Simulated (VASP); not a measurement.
# Te2Mo in VASP: further runs

Runs on Te2Mo. Level: PBE+D3(BJ). Tasks: single point.

Everything below comes from runs of VASP 6.6.1. Logs are shortened: lines on timing, memory, paths and dates and some standing lists are left out, and cuts for length are marked.

## 1. The cell of the first run

The cell holds a slab with vacuum, 6 atoms: a = 3.504 Å, b = 3.504 Å, c = 24.768 Å, α = 90.00°, β = 90.00°, γ = 120.00°.

## 2. Single point, PBE+D3(BJ)

INCAR reads:

```
SYSTEM = Te2Mo
PREC = Accurate ; ENCUT = 520
EDIFF = 1E-6 ; ISMEAR = 0
SIGMA = 0.05 ; LREAL = .FALSE.
LASPH = .TRUE. ; NELM = 80
ALGO = Normal ; ISIF = 2
LWAVE = .FALSE. ; LCHARG = .FALSE.
LDIPOL = .TRUE. ; IDIPOL = 3
DIPOL = 0.5 0.5 0.392 ; GGA = PE
IVDW = 12 ; NBANDS = 35
```

KPOINTS reads:

```
Automatic mesh
0
G
  9 9 1
  0 0 0
```

POSCAR reads:

```
Te2Mo
1.0
    3.5038818256      0.0000000000      0.0000000000
   -1.7519409128      3.0344506729      0.0000000000
    0.0000000000      0.0000000000     24.7677191314
Te Mo
4 2
Direct
    0.3333333333      0.6666666667      0.1816881069
    0.3333333333      0.6666666667      0.3284056769
    0.3333333333      0.6666666667      0.4547798490
    0.3333333333      0.6666666667      0.6014974190
    0.6666666667      0.3333333333      0.2550468919
    0.0000000000      1.0000000000      0.5281386340
```

Potentials or basis: VASP PAW PBE potentials, release 64 (Te, Mo_sv).

Command:

```bash
cat potpaw_PBE.64/Te/POTCAR potpaw_PBE.64/Mo_sv/POTCAR > POTCAR
mpirun -np 1 vasp_std > vasp.out
```

OUTCAR:

```text
SYSTEM = Te2Mo
   PREC = Accurate
   ENCUT = 520
   EDIFF = 1E-6
   ISMEAR = 0
   LREAL = .FALSE.
   LASPH = .TRUE.
   NELM = 80
   ISIF = 2
   GGA = PE
   IVDW = 12
 IVDW          = 12

 ion  position               nearest neighbor table
   1  0.333  0.667  0.182-   5 2.72   5 2.72   5 2.72   2 3.63
   2  0.333  0.667  0.328-   5 2.72   5 2.72   5 2.72   3 3.13   1 3.63
   3  0.333  0.667  0.455-   6 2.72   6 2.72   6 2.72   2 3.13   4 3.63
   4  0.333  0.667  0.601-   6 2.72   6 2.72   6 2.72   3 3.63
   5  0.667  0.333  0.255-   2 2.72   1 2.72   2 2.72   1 2.72   2 2.72   1 2.72
   6  0.000  0.000  0.528-   4 2.72   3 2.72   4 2.72   3 2.72   4 2.72   3 2.72

  LATTYP: Found a hexagonal cell.
 ALAT       =     3.5038818256
 C/A-ratio  =     7.0686513884

  Lattice vectors:

 A1 = (   3.5038818256,   0.0000000000,   0.0000000000)
 A2 = (  -1.7519409128,   3.0344506729,   0.0000000000)
 A3 = (   0.0000000000,   0.0000000000,  24.7677191314)

Analysis of symmetry for initial positions (statically):
=====================================================================
 Subroutine PRICEL returns:
 Original cell was already a primitive cell.

 Routine SETGRP: Setting up the symmetry group for a
 hexagonal supercell.

 Subroutine GETGRP returns: Found 12 space group operations
 (whereof  6 operations were pure point group operations)
 out of a pool of 24 trial point group operations.

The static configuration has the point symmetry C_3v.
 The point group associated with its full space group is D_3d.

Analysis of symmetry for dynamics (positions and initial velocities):
=====================================================================
 Subroutine PRICEL returns:
 Original cell was already a primitive cell.

 Routine SETGRP: Setting up the symmetry group for a
 hexagonal supercell.

 Subroutine GETGRP returns: Found 12 space group operations
 (whereof  6 operations were pure point group operations)
 out of a pool of 24 trial point group operations.

The dynamic configuration has the point symmetry C_3v.
 The point group associated with its full space group is D_3d.

 Subroutine INISYM returns: Found 12 space group operations
 (whereof  6 operations are pure point group operations),
 and found     1 'primitive' translations

----------------------------------------------------------------------------------------

                                     Primitive cell

  volume of cell :     263.3392

  direct lattice vectors                    reciprocal lattice vectors
     3.503881826  0.000000000  0.000000000     0.285397753  0.164774470  0.000000000
    -1.751940913  3.034450673  0.000000000     0.000000000  0.329548939  0.000000000
     0.000000000  0.000000000 24.767719131     0.000000000  0.000000000  0.040375135

  length of vectors
     3.503881826  3.503881826 24.767719131     0.329548939  0.329548939  0.040375135

  position of ions in fractional coordinates (direct lattice)
     0.333333333  0.666666667  0.181688107
     0.333333333  0.666666667  0.328405677
     0.333333333  0.666666667  0.454779849
     0.333333333  0.666666667  0.601497419
     0.666666667  0.333333333  0.255046892
     0.000000000  0.000000000  0.528138634

  ion indices of the primitive-cell ions
   primitive index   ion index
                 1           1
                 2           2
                 3           3
                 4           4
                 5           5
                 6           6

----------------------------------------------------------------------------------------

 KPOINTS: Automatic mesh

Automatic generation of k-mesh.
 Grid dimensions read from file:
 generate k-points for:    9    9    1

 Generating k-lattice:

  Cartesian coordinates                     Fractional coordinates (reciprocal lattice)
     0.031710861  0.018308274  0.000000000     0.111111111 -0.000000000  0.000000000
     0.000000000  0.036616549  0.000000000     0.000000000  0.111111111  0.000000000
     0.000000000  0.000000000  0.040375135     0.000000000  0.000000000  1.000000000

  Length of vectors
     0.036616549  0.036616549  0.040375135

  Shift w.r.t. Gamma in fractional coordinates (k-lattice)
     0.000000000  0.000000000  0.000000000

 Subroutine IBZKPT returns following result:
 ===========================================

 Found     12 irreducible k-points:

 Following reciprocal coordinates:
            Coordinates               Weight
  0.000000  0.000000  0.000000      1.000000
  0.111111  0.000000  0.000000      6.000000
  0.222222  0.000000  0.000000      6.000000
  0.333333 -0.000000  0.000000      6.000000
  0.444444  0.000000  0.000000      6.000000
  0.111111  0.111111  0.000000      6.000000
  0.222222  0.111111  0.000000     12.000000
  0.333333  0.111111  0.000000     12.000000
  0.444444  0.111111  0.000000      6.000000
  0.222222  0.222222  0.000000      6.000000
  0.333333  0.222222  0.000000     12.000000
  0.333333  0.333333  0.000000      2.000000
   k-points           NKPTS =     12   k-points in BZ     NKDIM =     12   number of bands    NBANDS=     35
   number of dos      NEDOS =    301   number of ions     NIONS =      6
   total plane-waves  NPLWV = 150528
   dimension x,y,z NGX =    28 NGY =   28 NGZ =  192
   dimension x,y,z NGXF=    56 NGYF=   56 NGZF=  384
   ions per type =               4   2
   NGX,Y,Z   is equivalent  to a cutoff of  13.28, 13.28, 12.89 a.u.
   NGXF,Y,Z  is equivalent  to a cutoff of  26.57, 26.57, 25.77 a.u.
 SYSTEM =  Te2Mo
   PREC   = accura    normal or accurate (medium, high low for compatibility)
   ISTART =      0    job   : 0-new  1-cont  2-samecut
   ICHARG =      2    charge: 1-file 2-atom 10-const
   ISPIN  =      1    spin polarized calculation?
   LNONCOLLINEAR =      F non collinear calculations
   LSORBIT =      F    spin-orbit coupling
   LASPH  =      T    aspherical Exc in radial PAW
   ENCUT  =  520.0 eV  38.22 Ry    6.18 a.u.   6.51  6.51 46.05*2*pi/ulx,y,z
   NELM   =     80;   NELMIN=  2; NELMDL= -5     # of ELM steps
   EDIFF  = 0.1E-05   stopping-criterion for ELM
   LREAL  =      F    real-space projection
   EDIFFG = 0.1E-04   stopping-criterion for IOM
   NSW    =      0    number of steps for IOM
   IBRION =     -1    ionic relax: 0-MD 1-quasi-New 2-CG
   NFREE  =      0    steps in history (QN), initial steepest desc. (CG)
   ISIF   =      2    stress and relaxation
   ISYM   =      2    0-nonsym 1-usesym 2-fastsym
   POTIM  = 0.5000    time-step for ionic-motion
   TEBEG  =    0.0;   TEEND  =   0.0 temperature during run
   PSTRESS=    0.0 pullay stress
   NELECT =      52.0000    total number of electrons
   NUPDOWN=      -1.0000    fix difference up-down
   EMIN   =  10.00;   EMAX   =-10.00  energy-range for DOS
   EFERMI =   0.00;   METHOD = LEGACY
   ISMEAR =     0;   SIGMA  =   0.05  broadening in eV -4-tet -1-fermi 0-gaus
   EFERMI_NEDOS =   21; number of points for ismear=-14 and -15
   IALGO  =     38    algorithm
   IMIX   =      4    mixing-type and parameters
     AMIX     =   0.40;   BMIX     =  1.00
     AMIX_MAG =   1.60;   BMIX_MAG =  1.00
  volume/ion in A,a.u.               =      43.89       296.18
  Fermi-wavevector in a.u.,A,eV,Ry     =   0.953317  1.801508 12.365161  0.908814
  Thomas-Fermi vector in A             =   2.081961
   LORBIT       =      0    0 simple, 1 ext, 2 COOP (PROOUT), +10 PAW based schemes
   GGA     = PE    functional components
   LHFCALC =     F    Hartree Fock is set to
   AEXX    =    0.0000 exact exchange contribution
   IVDW    =    12    specifies the selected vdW correction
   LEPSILON=     F    determine dielectric tensor
   LRPA    =     F    only Hartree local field effects (RPA)
 non-spin polarized calculation
 Gauss-broadening in eV      SIGMA  =   0.05
  energy-cutoff  :      520.00
  volume of cell :      263.34
 maximum number of plane-waves:      7173
 NGX is ok and might be reduce to    28

 dipolmoment           0.000000      0.000000      0.000086 electrons x Angstroem

 number of electron      51.9999997 magnetization

 dipolmoment           0.000000      0.000000     -0.000002 electrons x Angstroem

 Free energy of the ion-electron system (eV)
  ---------------------------------------------------
  ext. energy  EPLUGINS =         0.00000000
  ---------------------------------------------------
  free energy    TOTEN  =       -35.41040088 eV

  energy without entropy =      -35.41040088  energy(sigma->0) =      -35.41040088

 E-fermi :   3.2477     XC(G=0):  -6.3269

 val. band max:        2.9672968338   @ k =   0.1111   0.0000   0.0000
 cond. band min:       3.4967992000   @ k =   0.2222   0.2222   0.0000
 fundamental gap:      0.5295023662
 Fermi energy:         3.2476779073

 k-point     1 :       0.0000    0.0000    0.0000
  band No.  band energies     occupation
      1     -58.1549      2.00000
      2     -58.1549      2.00000
      3     -32.3435      2.00000
      4     -32.3435      2.00000
      5     -32.1845      2.00000
      6     -32.1845      2.00000
[... 27 lines left out ...]
     34       6.1259      0.00000
     35       6.6984      0.00000

 k-point     2 :       0.1111    0.0000    0.0000
  band No.  band energies     occupation
      1     -58.1537      2.00000
      2     -58.1537      2.00000
      3     -32.3400      2.00000
      4     -32.3400      2.00000
      5     -32.2004      2.00000
      6     -32.2004      2.00000
[... 27 lines left out ...]
     34       5.9825      0.00000
     35       6.9311      0.00000
[... 340 lines left out ...]
     34       6.7513      0.00000
     35       6.8763      0.00000

 k-point    12 :       0.3333    0.3333    0.0000
  band No.  band energies     occupation
      1     -58.1433      2.00000
      2     -58.1433      2.00000
      3     -32.3099      2.00000
      4     -32.3099      2.00000
      5     -32.2866      2.00000
      6     -32.2866      2.00000
[... 27 lines left out ...]
     34       7.0215      0.00000
     35       7.0215      0.00000

------------------------ aborting loop because EDIFF is reached ----------------------------------------

 vacuum level on the upper side and lower side of the slab       (xc-potential included)        -0.159        -0.159

 Edisp (eV)   -2.86869

 E8    (eV) :    -1.3574

  FORCE on cell =-STRESS in cart. coord.  units (eV):
  Direction    XX          YY          ZZ          XY          YZ          ZX
  --------------------------------------------------------------------------------------
  -------------------------------------------------------------------------------------
  Total       0.13046     0.13046     4.94075     0.00000     0.00000     0.00000
  in kB       0.79373     0.79373    30.05991     0.00000     0.00000     0.00000
  external pressure =       10.55 kB  Pullay stress =        0.00 kB

 VOLUME and BASIS-vectors are now :
 -----------------------------------------------------------------------------
  energy-cutoff  :      520.00
  volume of cell :      263.34
      direct lattice vectors                 reciprocal lattice vectors
     3.503881826  0.000000000  0.000000000     0.285397753  0.164774470  0.000000000
    -1.751940913  3.034450673  0.000000000     0.000000000  0.329548939  0.000000000
     0.000000000  0.000000000 24.767719131     0.000000000  0.000000000  0.040375135

 POSITION                                       TOTAL-FORCE (eV/Angst)
 -----------------------------------------------------------------------------------
     -0.00000      2.02297      4.50000         0.000000     -0.000000      0.029677
     -0.00000      2.02297      8.13386         0.000000      0.000000     -1.174281
     -0.00000      2.02297     11.26386        -0.000000     -0.000000      1.174281
     -0.00000      2.02297     14.89772        -0.000000      0.000000     -0.029677
      1.75194      1.01148      6.31693         0.000000      0.000000     -0.239951
      0.00000      0.00000     13.08079        -0.000000     -0.000000      0.239951
 -----------------------------------------------------------------------------------
    total drift:                               -0.000000      0.000000     -0.000091

  FREE ENERGIE OF THE ION-ELECTRON SYSTEM (eV)
  ---------------------------------------------------
  free  energy   TOTEN  =       -38.2790890629 eV

  energy  without entropy=      -38.2790890629  energy(sigma->0) =      -38.27908906

 vacuum level on the upper side and lower side of the slab         7.228         7.228
```

It took 3.4 min on 1 thread of Intel Xeon Platinum 8259CL at 2.50GHz (Skylake/Cascade Lake), shared host; peak memory 0.42 GiB.

Results:

| Item | Value |
| --- | --- |
| Free energy | -38.2791 eV |
| Largest force | 1.174 eV/Å |
| Band gap on the k mesh | 0.53 eV (least direct gap 1.11 eV) |
| Dispersion energy per atom | -0.478 eV |

Forces in eV/Å, atoms in the order of the input:
```
Te   0.000  0.000  0.030
Te   0.000  0.000 -1.174
Te   0.000  0.000  1.174
Te   0.000  0.000 -0.030
Mo   0.000  0.000 -0.240
Mo   0.000  0.000  0.240
```

Caveat: spin-orbit coupling is left out, which moves the levels of the heavy elements.

## 3. Single point, PBE+D3(BJ)

INCAR reads:

```
SYSTEM = Te2Mo
PREC = Accurate
ENCUT = 520
EDIFF = 1E-6
ISMEAR = 0
SIGMA = 0.05
LREAL = .False.
LASPH = .True.
NELM = 100
ALGO = Normal
ISIF = 2
LWAVE = .False.
LCHARG = .False.
LDIPOL = .True.
IDIPOL = 3
DIPOL = 0.5 0.5 0.402
GGA = PE
IVDW = 12
NBANDS = 35
```

KPOINTS reads:

```
Automatic mesh
0
Gamma
  9 9 1
  0 0 0
```

POSCAR reads:

```
Te2Mo
1.0
    3.5038818256      0.0000000000      0.0000000000
   -1.7519409128      3.0344506729      0.0000000000
    0.0000000000      0.0000000000     24.7677191314
Te Mo
4 2
Direct
    0.3333333333      0.6666666667      0.1816881069
    0.3333333333      0.6666666667      0.3284056769
    0.3333333333      0.6666666667      0.4757749191
    0.3333333333      0.6666666667      0.6224924891
    0.6666666667      0.3333333333      0.2550468919
    0.0000000000      1.0000000000      0.5491337041
```

Potentials or basis: VASP PAW PBE potentials, release 64 (Te, Mo_sv).

Command:

```bash
cat potpaw_PBE.64/Te/POTCAR potpaw_PBE.64/Mo_sv/POTCAR > POTCAR
mpirun -np 1 vasp_std > vasp.out
```

Run time: 3.6 min. Hardware: 1 thread of Intel Xeon Platinum 8259CL at 2.50GHz (Skylake/Cascade Lake), shared host; peak memory 0.42 GiB.

Results (log left out):

```yaml
Free_energy: -38.6362 eV
Largest_force: 0.179 eV/Å
Band_gap_on_the_k_mesh: 1.12 eV (least direct gap 1.19 eV)
Dispersion_energy_per_atom: -0.459 eV
```

Forces in eV/Å, atoms in the order of the input:
```
Te   0.000  0.000  0.005
Te   0.000  0.000 -0.179
Te   0.000  0.000  0.179
Te   0.000  0.000 -0.005
Mo   0.000  0.000 -0.051
Mo   0.000  0.000  0.051
```

Levels at points of the mesh, in eV from the valence-band top:
```csv
k point,band 23,band 24,band 25,band 26,band 27,band 28,band 29,band 30
"(0.00, 0.00, 0.00)",-0.81,-0.81,-0.72,-0.10,3.11,3.11,3.25,3.25
```

Caveat: spin-orbit coupling is left out, which moves the levels of the heavy elements.

## 4. Single point, PBE+D3(BJ)

INCAR reads:

```
ALGO = Normal
DIPOL = 0.5 0.5 0.416
EDIFF = 1E-6
ENCUT = 520
GGA = PE
IDIPOL = 3
ISIF = 2
ISMEAR = 0
IVDW = 12
LASPH = T
LCHARG = F
LDIPOL = T
LREAL = F
LWAVE = F
NBANDS = 35
NELM = 60
PREC = Accurate
SIGMA = 0.05
```

KPOINTS reads:

```
k-points
0
Gamma
  9 9 1
```

POSCAR reads:

```
Te2Mo
1.0
    3.5038818256      0.0000000000      0.0000000000
   -1.7519409128      3.0344506729      0.0000000000
    0.0000000000      0.0000000000     24.7677191314
Te Mo
4 2
Direct
    0.3333333333      0.6666666667      0.1816881069
    0.3333333333      0.6666666667      0.3284056769
    0.3333333333      0.6666666667      0.5032300108
    0.3333333333      0.6666666667      0.6499475808
    0.6666666667      0.3333333333      0.2550468919
    0.0000000000      1.0000000000      0.5765887958
```

Potentials or basis: VASP PAW PBE potentials, release 64 (Te, Mo_sv).

Command:

```bash
cat potpaw_PBE.64/Te/POTCAR potpaw_PBE.64/Mo_sv/POTCAR > POTCAR
mpirun -np 1 vasp_std > vasp.out
```

OUTCAR:

```text
EDIFF = 1E-6
   ENCUT = 520
   GGA = PE
   ISIF = 2
   ISMEAR = 0
   IVDW = 12
   LASPH = T
   LREAL = F
   NELM = 60
   PREC = Accurate
 IVDW          = 12

 ion  position               nearest neighbor table
   1  0.333  0.667  0.182-   5 2.72   5 2.72   5 2.72   2 3.63
   2  0.333  0.667  0.328-   5 2.72   5 2.72   5 2.72   1 3.63
   3  0.333  0.667  0.503-   6 2.72   6 2.72   6 2.72   4 3.63
   4  0.333  0.667  0.650-   6 2.72   6 2.72   6 2.72   3 3.63
   5  0.667  0.333  0.255-   2 2.72   1 2.72   2 2.72   1 2.72   2 2.72   1 2.72
   6  0.000  0.000  0.577-   3 2.72   4 2.72   3 2.72   4 2.72   3 2.72   4 2.72

  LATTYP: Found a hexagonal cell.
 ALAT       =     3.5038818256
[... 659 lines left out ...]
  Total      -0.19756    -0.19756    -0.43916     0.00000     0.00000     0.00000
  in kB      -1.20196    -1.20196    -2.67186     0.00000     0.00000     0.00000
  external pressure =       -1.69 kB  Pullay stress =        0.00 kB

 VOLUME and BASIS-vectors are now :
 -----------------------------------------------------------------------------
  energy-cutoff  :      520.00
  volume of cell :      263.34
      direct lattice vectors                 reciprocal lattice vectors
     3.503881826  0.000000000  0.000000000     0.285397753  0.164774470  0.000000000
    -1.751940913  3.034450673  0.000000000     0.000000000  0.329548939  0.000000000
     0.000000000  0.000000000 24.767719131     0.000000000  0.000000000  0.040375135

 POSITION                                       TOTAL-FORCE (eV/Angst)
 -----------------------------------------------------------------------------------
     -0.00000      2.02297      4.50000         0.000000      0.000000     -0.004878
     -0.00000      2.02297      8.13386        -0.000000      0.000000      0.084104
     -0.00000      2.02297     12.46386         0.000000     -0.000000     -0.084104
     -0.00000      2.02297     16.09772        -0.000000      0.000000      0.004878
      1.75194      1.01148      6.31693         0.000000     -0.000000      0.008463
      0.00000      0.00000     14.28079        -0.000000      0.000000     -0.008463
 -----------------------------------------------------------------------------------
    total drift:                               -0.000000      0.000000     -0.000040

  FREE ENERGIE OF THE ION-ELECTRON SYSTEM (eV)
  ---------------------------------------------------
  free  energy   TOTEN  =       -38.6462134149 eV

  energy  without entropy=      -38.6462134149  energy(sigma->0) =      -38.64621341

 vacuum level on the upper side and lower side of the slab         7.181         7.185
```

Run time: 3.4 min. Hardware: 1 thread of Intel Xeon Platinum 8259CL at 2.50GHz (Skylake/Cascade Lake), shared host; peak memory 0.41 GiB.

What came out:

```
Free energy                : -38.6462 eV
Largest force              : 0.084 eV/Å
Band gap on the k mesh     : 1.19 eV
Dispersion energy per atom : -0.439 eV
```

Forces in eV/Å, atoms in the order of the input:
```
Te   0.000  0.000 -0.005
Te   0.000  0.000  0.084
Te   0.000  0.000 -0.084
Te   0.000  0.000  0.005
Mo   0.000  0.000  0.008
Mo   0.000  0.000 -0.008
```

Levels at points of the mesh, in eV from the valence-band top:
```tsv
k point	band 22	band 23	band 24	band 25	band 26	band 27	band 28	band 29	band 30	band 31
(0.00, 0.00, 0.00)	-0.82	-0.82	-0.82	-0.68	-0.39	3.19	3.19	3.22	3.22	3.47
```

Caveat: spin-orbit coupling is left out, which moves the levels of the heavy elements.

## 5. Overview

| cell | gap on the mesh (eV) | largest force (eV/Å) |
| --- | --- | --- |
| as given, atomic positions A | 0.53 | 1.17 |
| as given, atomic positions B | 1.12 | 0.18 |
| as given, atomic positions C | 1.19 | 0.08 |

Alike in all rows: task single point; level PBE+D3(BJ); potentials or basis VASP PAW PBE potentials, release 64 (Te, Mo_sv); no spin polarisation; k mesh 9 × 9 × 1; cutoff (eV) 520; smearing gaussian 0.05 eV.

Caveats: spin-orbit coupling is left out, which moves the levels of the heavy elements.

Total energies depend on the potentials used, so only differences within one code and one set of settings carry meaning.
